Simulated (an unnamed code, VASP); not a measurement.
**C: VASP beside the unnamed code**

INCAR

```
SYSTEM = C
  PREC = Accurate
  ENCUT = 910
  EDIFF = 1E-6
  ISMEAR = 0
  SIGMA = 0.05
  LREAL = .False.
  LASPH = .True.
  NELM = 120
  ALGO = Normal
  ISIF = 2
  LWAVE = .False.
  LCHARG = .False.
  GGA = CA
  NBANDS = 11
  GGA_COMPAT = .False.
```

KPOINTS

```
Automatic mesh
0
Gamma
  12 12 12
  0 0 0
```

File POSCAR:

```
C
1.0
    0.0000000000      1.8080579113      1.7650261330
    1.8080579113      0.0000000000      1.7650261330
    1.8080579113      1.8080579113      0.0000000000
C
2
Direct
    0.5000000000      0.5000000000      0.5000000000
    0.7500000000      0.7500000000      0.7500000000
```

Input for the unnamed code:

```yaml
crystal:
  lattice:
    - [0.0, 1.8080579113, 1.765026133]
    - [1.8080579113, 0.0, 1.765026133]
    - [1.8080579113, 1.8080579113, 0.0]
  atoms:
    - { symbol: C, position: [0.5, 0.5, 0.5] }
    - { symbol: C, position: [0.75, 0.75, 0.75] }
basis:
  ecutwfc: 520.0
kpoints:
  mp_grid: { grid: [12, 12, 12] }
hamiltonian:
  xc: lda
  pseudopotentials: { kind: paw, paw: { folder: soft_1 } }
scf:
  occupations: { method: gaussian, width: 0.05 }
output:
  forces: true
  stress: true
  eigenvalues: true
```

Alike in both runs: task single point; functional LDA; k mesh 12 × 12 × 12; occupations gaussian, width 0.05 eV; no spin polarisation.

|  | VASP | unnamed code |
| --- | --- | --- |
| version | VASP 6.6.1 | unnamed code |
| potentials or method | VASP PAW LDA potentials, release 64 (C_h), cutoff 910 eV | scalar-relativistic, plane waves, PAW |
| valence electrons in the cell | 8 | 8 |

```tsv
	VASP	unnamed code	unnamed code less VASP
gap on the k mesh at the Fermi level (eV)	3.49	3.49	+0.006
least direct gap on the mesh (eV)	5.07	5.07	-0.002
```

LDA's correlation is that of Perdew and Zunger in VASP and of Perdew and Wang (1992) in the unnamed code.

Noted on VASP's run: the cutoff is short for stress, so the pressure is rough.

Cost of the runs:

- unnamed code: 1.3 s of wall time on 1 thread of an Arm Neoverse V2, started by `dft run input.yaml --threads 1 --pin off --max-ram 2048MiB --backend cpu --events-out ev --progress --plain --runs-dir out`.

Each run was timed once on a host shared with other jobs, which can slow it. A run may also have computed things that aren't shown. The unnamed code was a development build.
